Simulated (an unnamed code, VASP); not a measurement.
**Two plane-wave programs on Li2S**

Contents of INCAR:

```
SYSTEM = Li2S
PREC = Accurate
ENCUT = 750
EDIFF = 1E-6
ISMEAR = -1
SIGMA = 0.1
LREAL = .FALSE.
LASPH = .TRUE.
NELM = 120
ALGO = Normal
ISIF = 2
LWAVE = .FALSE.
LCHARG = .TRUE.
GGA = PE
LELF = .TRUE.
LVHAR = .TRUE.
NBANDS = 13
GGA_COMPAT = .FALSE.
```

File KPOINTS:

```
Automatic mesh
0
G
  5 5 5
  0 0 0
```

File POSCAR:

```
Li2S
1.0
    0.0000000000      2.9191710000      2.9191710000
    2.9191710000      0.0000000000      2.9191710000
    2.9191710000      2.9191710000      0.0000000000
Li S
2 1
Direct
    0.2500000000      0.2500000000      0.2500000000
    0.7500000000      0.7500000000      0.7500000000
    0.0000000000      0.0000000000      0.0000000000
```

Input for the unnamed code:

```yaml
crystal:
  lattice:
    - [0.0, 2.919171, 2.919171]
    - [2.919171, 0.0, 2.919171]
    - [2.919171, 2.919171, 0.0]
  atoms:
    - { symbol: Li, position: [0.25, 0.25, 0.25] }
    - { symbol: Li, position: [0.75, 0.75, 0.75] }
    - { symbol: S, position: [0.0, 0.0, 0.0] }
  symmetry: { tolerance: 0.0003 }
kpoints:
  mp_grid: { grid: [5, 5, 5], shift: [0, 0, 0] }
magnetization:
  spin_polarized: false
scf:
  occupations: { method: fermi_dirac }
  n_extra_bands: 16
hamiltonian:
  pseudopotentials: { kind: paw }
  xc: pbe
basis:
  ecutwfc: 420
output:
  forces: true
  stress: true
  eigenvalues: true
accuracy: medium
```

Alike in both runs: task single point; functional PBE; k mesh 5 × 5 × 5; no spin polarisation.

|  | VASP | unnamed code |
| --- | --- | --- |
| version | VASP 6.6.1 | unnamed code |
| potentials or method | VASP PAW PBE potentials, release 64 (Li_sv, S), cutoff 750 eV | PAW plane waves |
| occupations | fermi-dirac, width 0.1 eV | fermi-dirac |
| valence electrons in the cell | 12 | 12 |

```tsv
	VASP	unnamed code	unnamed code less VASP
gap on the k mesh at the Fermi level (eV)	3.69	3.69	+0.001
pressure (GPa)	-2.6	-2.4	+0.12
```

Cost of the runs:

|  | unnamed code | VASP |
| --- | --- | --- |
| wall time | 0.46 s | not given |
| run on | 1 thread | 1 core |
| processor | Intel Xeon 6975P-C (Granite Rapids) | Intel Xeon 8259CL |
| launch command | `dft run input.yaml --threads 1 --pin off --max-ram 2560MiB --backend cpu --events-out ev --progress --plain --runs-dir out` | `mpirun -np 1 vasp_std > vasp.out` |

Each run was timed once on a host shared with other jobs, which can slow it. A time includes anything else that the run computed. The unnamed code was a development build.
